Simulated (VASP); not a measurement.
# Y (Fm-3m) in VASP: relaxation of cell and atoms with PBE

Aim: the relaxation of cell and atoms of Y with PBE.

Everything below comes from runs of VASP 6.6.1. Logs are shortened: lines on timing, memory, paths and dates and some standing lists are left out, and cuts for length are marked.

## Step 1: The cell of the first run

It takes space group Fm-3m (No. 225, cubic). The conventional cell has a = 5.064 Å, b = 5.064 Å, c = 5.064 Å, α = 90.00°, β = 90.00°, γ = 90.00°. Within 4.7 Å of Y (site symmetry m-3m) lie 12 Y at 3.58 Å.

This isn't the form of Y at room conditions, which is hcp.

## Step 2: Relaxation of cell and atoms, PBE, non-collinear spin, zero start, spin-orbit coupling

The input, INCAR:

```
ALGO     = Normal         # electronic algorithm
EDIFF    = 1E-7           # SCF threshold, eV
EDIFFG   = -0.005         # ionic threshold
ENCUT    = 500            # plane-wave cutoff, eV
GGA      = PE             # functional
GGA_COMPAT= F            
IBRION   = 2              # ionic algorithm
ISIF     = 3              # what is computed and relaxed
ISMEAR   = -1             # smearing method
LASPH    = T              # aspherical terms in the spheres
LCHARG   = F              # write CHGCAR
LMAXMIX  = 4              # l up to which the mixer works
LORBIT   = 11             # projections on sites
LORBMOM  = T            
LREAL    = F              # projectors in reciprocal space
LSORBIT  = T              # spin-orbit coupling
LWAVE    = F              # write WAVECAR
MAGMOM   = 0 0 0          # initial moments
NELM     = 200            # most SCF steps
NELMIN   = 4            
NSW      = 45             # ionic steps
PREC     = Accurate       # precision mode
SIGMA    = 0.05           # smearing width, eV
```

The input, KPOINTS:

```
k-points
0
Gamma
  14 14 14
```

The input, POSCAR:

```
Y
1.0
    0.0000000000      2.5318577058      2.5318577058
    2.5318577058      0.0000000000      2.5318577058
    2.5318577058      2.5318577058      0.0000000000
Y
1
Direct
    0.0000000000      0.0000000000      0.0000000000
```

Potentials or basis: VASP PAW PBE potentials, release 64 (Y_sv).

Run with:

```
$ cat potpaw_PBE.64/Y_sv/POTCAR > POTCAR
$ mpirun -np 1 vasp_ncl > vasp.out
```

OUTCAR:

```text
EDIFF = 1E-7
   EDIFFG = -0.005
   ENCUT = 500
   GGA = PE
   IBRION = 2
   ISIF = 3
   ISMEAR = -1
   LASPH = T
   LORBIT = 11
   LREAL = F
   LSORBIT = T
   NELM = 200
   NELMIN = 4
   NSW = 45
   PREC = Accurate

 ion  position               nearest neighbor table
   1  0.000  0.000  0.000-

  LATTYP: Found a face centered cubic cell.
 ALAT       =     5.0637154116

  Lattice vectors:

 A1 = (   0.0000000000,   2.5318577058,   2.5318577058)
 A2 = (   2.5318577058,   0.0000000000,   2.5318577058)
 A3 = (   2.5318577058,   2.5318577058,   0.0000000000)

Analysis of symmetry for initial positions (statically):
=====================================================================
 Subroutine PRICEL returns:
 Original cell was already a primitive cell.

 Routine SETGRP: Setting up the symmetry group for a
 face centered cubic supercell.

 Subroutine GETGRP returns: Found 48 space group operations
 (whereof 48 operations were pure point group operations)
 out of a pool of 48 trial point group operations.

The static configuration has the point symmetry O_h .

Analysis of symmetry for dynamics (positions and initial velocities):
=====================================================================
 Subroutine PRICEL returns:
 Original cell was already a primitive cell.

 Routine SETGRP: Setting up the symmetry group for a
 face centered cubic supercell.

 Subroutine GETGRP returns: Found 48 space group operations
 (whereof 48 operations were pure point group operations)
 out of a pool of 48 trial point group operations.

The dynamic configuration has the point symmetry O_h .

Analysis of structural, dynamic, and magnetic symmetry:
=====================================================================
 Subroutine PRICEL returns:
 Original cell was already a primitive cell.

 Routine SETGRP: Setting up the symmetry group for a
 face centered cubic supercell.

 Subroutine GETGRP returns: Found 48 space group operations
 (whereof 48 operations were pure point group operations)
 out of a pool of 48 trial point group operations.

The overall configuration has the point symmetry O_h .

 Subroutine INISYM returns: Found 48 space group operations
 (whereof 48 operations are pure point group operations),
 and found     1 'primitive' translations

----------------------------------------------------------------------------------------

                                     Primitive cell

  volume of cell :      32.4600

  direct lattice vectors                    reciprocal lattice vectors
     0.000000000  2.531857706  2.531857706    -0.197483452  0.197483452  0.197483452
     2.531857706  0.000000000  2.531857706     0.197483452 -0.197483452  0.197483452
     2.531857706  2.531857706  0.000000000     0.197483452  0.197483452 -0.197483452

  length of vectors
     3.580587506  3.580587506  3.580587506     0.342051373  0.342051373  0.342051373

  position of ions in fractional coordinates (direct lattice)
     0.000000000  0.000000000  0.000000000

  ion indices of the primitive-cell ions
   primitive index   ion index
                 1           1

----------------------------------------------------------------------------------------

 KPOINTS: k-points

Automatic generation of k-mesh.
 Grid dimensions read from file:
 generate k-points for:   14   14   14

 Generating k-lattice:

  Cartesian coordinates                     Fractional coordinates (reciprocal lattice)
    -0.014105961  0.014105961  0.014105961     0.071428571  0.000000000  0.000000000
     0.014105961 -0.014105961  0.014105961     0.000000000  0.071428571  0.000000000
[... 71 lines left out ...]
   EMIN   =  10.00;   EMAX   =-10.00  energy-range for DOS
   EFERMI =   0.00;   METHOD = LEGACY
   ISMEAR =    -1;   SIGMA  =   0.05  broadening in eV -4-tet -1-fermi 0-gaus
   EFERMI_NEDOS =   21; number of points for ismear=-14 and -15
   IALGO  =     38    algorithm
   IMIX   =      4    mixing-type and parameters
     AMIX     =   0.40;   BMIX     =  1.00
     AMIX_MAG =   1.60;   BMIX_MAG =  1.00
  volume/ion in A,a.u.               =      32.46       219.05
  Fermi-wavevector in a.u.,A,eV,Ry     =   1.141361  2.156860 17.724382  1.302705
  Thomas-Fermi vector in A             =   2.278062
   LORBIT       =     11    0 simple, 1 ext, 2 COOP (PROOUT), +10 PAW based schemes
   GGA     = PE    functional components
   LHFCALC =     F    Hartree Fock is set to
   AEXX    =    0.0000 exact exchange contribution
   IVDW    =     0    specifies the selected vdW correction
   LEPSILON=     F    determine dielectric tensor
   LRPA    =     F    only Hartree local field effects (RPA)
 conjugate gradient relaxation of ions
  energy-cutoff  :      500.00
  volume of cell :       32.46
 maximum number of plane-waves:      1738
 NGX is ok and might be reduce to    28

--------------------------------------- Ionic step        1  -------------------------------------------

 number of electron      11.0000000 magnetization       0.0000000      0.0000000      0.0000000

 number of electron      11.0000000 magnetization       0.0000000     -0.0000000     -0.0000000

 number of electron      11.0000000 magnetization      -0.0000000      0.0000000      0.0000000

 Free energy of the ion-electron system (eV)
  ---------------------------------------------------
  ext. energy  EPLUGINS =         0.00000000
  ---------------------------------------------------
  free energy    TOTEN  =        -6.46298401 eV

  energy without entropy =       -6.44947995  energy(sigma->0) =       -6.45623198

------------------------ aborting loop because EDIFF is reached ----------------------------------------

  FORCE on cell =-STRESS in cart. coord.  units (eV):
  Direction    XX          YY          ZZ          XY          YZ          ZX
  --------------------------------------------------------------------------------------
  -------------------------------------------------------------------------------------
  Total       -0.0269987     -0.0269987     -0.0269987     -0.0000000      0.0000000      0.0000000
  in kB       -1.3326176     -1.3326176     -1.3326176     -0.0000000      0.0000000      0.0000000
  external PRESSURE =      -1.3326176 kB  Pullay stress =       0.0000000 kB
[... 61 lines left out ...]
 number of electron      11.0000000 magnetization      -0.0000000     -0.0000000      0.0000000

 number of electron      11.0000000 magnetization       0.0000000      0.0000000     -0.0000000

 Free energy of the ion-electron system (eV)
  ---------------------------------------------------
  ext. energy  EPLUGINS =         0.00000000
  ---------------------------------------------------
  free energy    TOTEN  =        -6.46302787 eV

  energy without entropy =       -6.44957339  energy(sigma->0) =       -6.45630063

 E-fermi :   3.1359     XC(G=0):  -9.4824

 val. band max:        3.1333775850   @ k =  -0.3571   0.4286   0.2143
 cond. band min:       3.1419889820   @ k =   0.5000   0.2857   0.1429
 fundamental gap:      0.0086113970
 Fermi energy:         3.1358700082

 k-point     1 :       0.0000    0.0000    0.0000
  band No.  band energies     occupation
      1     -39.5428      1.00000
      2     -39.5428      1.00000
      3     -20.2063      1.00000
      4     -20.2063      1.00000
      5     -18.7622      1.00000
      6     -18.7622      1.00000
[... 481 lines left out ...]
      5     -18.9884      1.00000
      6     -18.9884      1.00000
[... 10 lines left out ...]
     17       6.3455      0.00000
     18       6.3455      0.00000

 [... further k-points ...]

------------------------ aborting loop because EDIFF is reached ----------------------------------------

  FORCE on cell =-STRESS in cart. coord.  units (eV):
  Direction    XX          YY          ZZ          XY          YZ          ZX
  --------------------------------------------------------------------------------------
  -------------------------------------------------------------------------------------
  Total       -0.0001318     -0.0001318     -0.0001318     -0.0000000      0.0000000      0.0000000
  in kB       -0.0065290     -0.0065290     -0.0065290     -0.0000000      0.0000000      0.0000000
  external PRESSURE =      -0.0065290 kB  Pullay stress =       0.0000000 kB
[... 16 lines left out ...]
  FREE ENERGIE OF THE ION-ELECTRON SYSTEM (eV)
  ---------------------------------------------------
  free  energy   TOTEN  =        -6.4630278711 eV

  energy  without entropy=       -6.4495733892  energy(sigma->0) =       -6.45630063

 reached required accuracy - stopping structural energy minimisation

 orbital moment (x)

 # of ion     p       d       f       tot
 ------------------------------------------------
  1         0.000   0.000  -0.000   0.000
 ------------------------------------------------
            0.000   0.000  -0.000   0.000

 orbital moment (y)

 # of ion     p       d       f       tot
 ------------------------------------------------
  1         0.000  -0.000  -0.000  -0.000
 ------------------------------------------------
            0.000  -0.000  -0.000  -0.000

 orbital moment (z)

 # of ion     p       d       f       tot
 ------------------------------------------------
  1         0.000   0.000  -0.000  -0.000
 ------------------------------------------------
            0.000   0.000  -0.000  -0.000

 Spin-Orbit-Coupling matrix elements

 Ion:    1  E_soc:     -0.0986277
 l=   1
     0.0000000    -0.0162957    -0.0162957
    -0.0162957     0.0000000    -0.0162957
    -0.0162957    -0.0162957     0.0000000
 l=   2
     0.0000000    -0.0000082     0.0000000    -0.0000082    -0.0001340
    -0.0000082     0.0000000    -0.0001005    -0.0000082    -0.0000335
     0.0000000    -0.0001005     0.0000000    -0.0001005     0.0000000
    -0.0000082    -0.0000082    -0.0001005     0.0000000    -0.0000335
    -0.0001340    -0.0000335     0.0000000    -0.0000335     0.0000000
 l=   3
     0.0000000     0.0000000     0.0000000     0.0000000     0.0000000     0.0000000     0.0000000
     0.0000000     0.0000000     0.0000000     0.0000000     0.0000000     0.0000000     0.0000000
     0.0000000     0.0000000     0.0000000     0.0000000     0.0000000     0.0000000     0.0000000
     0.0000000     0.0000000     0.0000000     0.0000000     0.0000000     0.0000000     0.0000000
     0.0000000     0.0000000     0.0000000     0.0000000     0.0000000     0.0000000     0.0000000
     0.0000000     0.0000000     0.0000000     0.0000000     0.0000000     0.0000000     0.0000000
     0.0000000     0.0000000     0.0000000     0.0000000     0.0000000     0.0000000     0.0000000

 total charge

# of ion       s       p       d       f       tot
--------------------------------------------------
    1        2.282   6.214   0.953   0.007   9.456

 magnetization (x)

# of ion       s       p       d       f       tot
--------------------------------------------------
    1       -0.000  -0.000  -0.000   0.000  -0.000

 magnetization (y)

# of ion       s       p       d       f       tot
--------------------------------------------------
    1        0.000  -0.000  -0.000   0.000  -0.000

 magnetization (z)

# of ion       s       p       d       f       tot
--------------------------------------------------
    1        0.000   0.000  -0.000   0.000  -0.000
```

Run time: 6.7 min. Hardware: 1 thread of Intel Xeon Platinum 8488C (Sapphire Rapids), shared host; peak memory 0.32 GiB.

Results:

- Free energy: -6.4630 eV
- Relaxed volume: 32.35 Å³/atom
- Relaxed cell: a = 3.577 Å, b = 3.577 Å, c = 3.577 Å, α = 60.00°, β = 60.00°, γ = 60.00°
- Space group after relaxing (to 0.1 Å): Fm-3m (No. 225)
- Energy gained by relaxing: 0.0 meV/atom
- Ionic steps: 3
- Pressure after relaxing: 0.0 GPa
- Net moment: 0.00 μB per cell
- Valence electrons inside the program's atomic spheres: Y 9.46

Final structure:
```
Y
1.0
     0.00000    2.52912    2.52912
     2.52912    0.00000    2.52912
     2.52912    2.52912    0.00000
Y
1
Direct
  0.00000 0.00000 0.00000
```

Moments on the atoms (μB; x, y, z):
```
Y   0.00 0.00 0.00
```
